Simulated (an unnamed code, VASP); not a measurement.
**Zr8O15: VASP beside the unnamed code**

INCAR

```
PREC = Accurate ; ENCUT = 520
EDIFF = 1E-7 ; ISMEAR = 0
SIGMA = 0.01 ; LREAL = F
LASPH = T ; NELM = 120
ALGO = Normal ; ISIF = 2
LWAVE = F ; LCHARG = F
GGA = PE ; IBRION = 2
NSW = 65 ; EDIFFG = -0.025
GGA_COMPAT = F ; NELMIN = 4
KPAR = 2 ; NCORE = 2
```

Contents of KPOINTS:

```
Automatic mesh
0
Gamma
  2 2 2
```

Contents of POSCAR:

```
Zr8O15
1.0
   -5.1158283606      5.1158283606      0.0000000000
   -5.1158283606      0.0000000000      5.1158283606
    0.0000000000      5.1158283606      5.1158283606
Zr O
8 15
Direct
    1.0073277242      0.9952562843      0.4945776802
    0.5032680643      1.0003535100      0.5042634192
    1.0119872554      0.4823406036      0.4922704095
    0.9995858512      1.0188625571     -0.0039734528
    0.5000000000      0.5000000000      0.5000000000
    0.5000000000      1.0000000000      0.0000000000
    1.0000000000      0.5000000000      0.0000000000
    0.5000000000      0.5000000000      0.0000000000
    0.3750000000      0.8750000000      0.3750000000
    0.8750000000      0.3750000000      0.3750000000
    0.8750000000      0.8750000000      0.8750000000
    0.3750000000      0.3750000000      0.3750000000
    0.3750000000      0.8750000000      0.8750000000
    0.8750000000      0.3750000000      0.8750000000
    0.3750000000      0.3750000000      0.8750000000
    0.6250000000      0.6250000000      0.1250000000
    0.1234375073      0.6318059644      0.1236688693
    0.6170153561      0.1227039165      0.1314730686
    0.6176707047      0.6244766846      0.6388770742
    0.1198563368      0.1166349339      0.1412516271
    0.1233113018      0.6120648877      0.6249177595
    0.6326987482      0.1326389485      0.6294858875
    0.1250000000      0.1250000000      0.6250000000
```

Input for the unnamed code:

```yaml
crystal:
  lattice:
    - [-5.1158283606, 5.1158283606, 0.0]
    - [-5.1158283606, 0.0, 5.1158283606]
    - [0.0, 5.1158283606, 5.1158283606]
  atoms:
    - { symbol: Zr, position: [1.0073277242, 0.9952562843, 0.4945776802] }
    - { symbol: Zr, position: [0.5032680643, 1.00035351, 0.5042634192] }
    - { symbol: Zr, position: [1.0119872554, 0.4823406036, 0.4922704095] }
    - { symbol: Zr, position: [0.9995858512, 1.0188625571, -0.0039734528] }
    - { symbol: Zr, position: [0.5, 0.5, 0.5] }
    - { symbol: Zr, position: [0.5, 1.0, 0.0] }
    - { symbol: Zr, position: [1.0, 0.5, 0.0] }
    - { symbol: Zr, position: [0.5, 0.5, 0.0] }
    - { symbol: O, position: [0.375, 0.875, 0.375] }
    - { symbol: O, position: [0.875, 0.375, 0.375] }
    - { symbol: O, position: [0.875, 0.875, 0.875] }
    - { symbol: O, position: [0.375, 0.375, 0.375] }
    - { symbol: O, position: [0.375, 0.875, 0.875] }
    - { symbol: O, position: [0.875, 0.375, 0.875] }
    - { symbol: O, position: [0.375, 0.375, 0.875] }
    - { symbol: O, position: [0.625, 0.625, 0.125] }
    - { symbol: O, position: [0.1234375073, 0.6318059644, 0.1236688693] }
    - { symbol: O, position: [0.6170153561, 0.1227039165, 0.1314730686] }
    - { symbol: O, position: [0.6176707047, 0.6244766846, 0.6388770742] }
    - { symbol: O, position: [0.1198563368, 0.1166349339, 0.1412516271] }
    - { symbol: O, position: [0.1233113018, 0.6120648877, 0.6249177595] }
    - { symbol: O, position: [0.6326987482, 0.1326389485, 0.6294858875] }
    - { symbol: O, position: [0.125, 0.125, 0.625] }
  host:
    lattice:
      - [0.0, 2.5579141803, 2.5579141803]
      - [2.5579141803, 0.0, 2.5579141803]
      - [2.5579141803, 2.5579141803, 0.0]
    atoms:
      - { symbol: Zr, position: [0.0, 0.0, 0.0] }
      - { symbol: O, position: [0.25, 0.25, 0.25] }
      - { symbol: O, position: [0.75, 0.75, 0.75] }
basis:
  ecutwfc: 420
  xc_grid: 2
kpoints:
  mp_grid: { grid: [2, 2, 2], shift: [0.0, 0.0, 0.0] }
hamiltonian:
  xc: pbe
scf:
  occupations: { method: gaussian, width: 0.01 }
output:
  forces: true
  stress: false
  eigenvalues: true
  charged_corrections:
    defect_position: [0.875, 0.875, 0.375]
    epsilon: [[48.3206, 0.0, 0.0], [0.0, 48.3206, 0.0], [0.0, 0.0, 48.3206]]
  write_density: true
  write_potential: true
  elf: true
  volumetric_format: npy
relax:
  adjacent_minimum: "off"
  f_tol: 0.025
  max_steps: 45
```

Change from the starting cell: O vacancy (site c), charge +0, atoms relaxed at the host's cell.

Alike in both runs: task relaxation of the atoms; functional PBE; k mesh 2 × 2 × 2; occupations gaussian, width 0.01 eV; no spin polarisation.

|  | VASP | unnamed code |
| --- | --- | --- |
| version | VASP 6.6.1 | unnamed code |
| potentials or method | VASP PAW PBE potentials, release 64 (Zr_sv, O) | scalar-relativistic, plane waves, PAW |
| plane-wave cutoff (eV) | 520 | 420 |
| valence electrons in the cell | 186 | 186 |

|  | VASP | unnamed code | unnamed code less VASP |
| --- | --- | --- | --- |
| gap on the k mesh at the Fermi level, each at its own relaxed structure (eV) | 1.01 | 0.99 | -0.011 |

The k mesh is coarse, so the values compare programs but aren't converged.

Time and hardware:

|  | VASP | unnamed code |
| --- | --- | --- |
| wall time | not given | 49 s |
| run on | 4 cores (one MPI rank each) | 4 threads |
| processor | AMD EPYC 7R43 (Zen 3) | Arm Neoverse V1 |
| launch command | `mpirun -np 4 vasp_std > vasp.out` | `dft run input.yaml --threads 4 --pin off --max-ram 10240MiB --backend cpu --events-out ev --progress --plain --runs-dir out` |

Each time is that of a single run on a shared host, so it is rough. The unnamed code's time covers its whole relaxation, of 9 steps. The unnamed code was a development build. These times show the scale of the cost.
